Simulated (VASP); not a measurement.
Here is a VASP 6.6.1 calculation.

INCAR

```
ALGO = Normal ; EDIFF = 1E-6
ENCUT = 600 ; GGA = CA
GGA_COMPAT = F ; ISIF = 2
ISMEAR = -1 ; ISPIN = 2
LASPH = T ; LCHARG = F
LMAXMIX = 6 ; LORBIT = 11
LREAL = F ; LWAVE = F
MAGMOM = 7 ; NBANDS = 19
NELM = 200 ; PREC = Accurate
SIGMA = 0.05
```

Contents of KPOINTS:

```
k-points
0
Gamma
  7 7 7
```

POSCAR

```
Gd
1.0
   -1.9351777257      1.9351777257      1.9351777257
    1.9351777257     -1.9351777257      1.9351777257
    1.9351777257      1.9351777257     -1.9351777257
Gd
1
Direct
    0.0000000000      0.0000000000      0.0000000000
```

Potentials or basis: VASP PAW PBE potentials, release 64 (Gd).

Launch:

```sh
$ cat potpaw_PBE.64/Gd/POTCAR > POTCAR
$ mpirun -np 1 vasp_std > vasp.out
```

**Question.** Estimate the net moment.

**Answer.** 7.44 μB per cell.

**Question.** What does it give for the pressure?

**Answer.** 0.3 GPa.

**Question.** What does it give for the site moments?

**Answer.** Gd +6.95 μB.

Caveat: the PAW data sets were made with another functional, which shifts forces and pressure a little. The state reached can hang on the start; a lower one may exist.

The LDA single point behind this took 50 s on one MPI rank of Intel Xeon (Emerald Rapids). The host was shared with other jobs, which can slow a run.
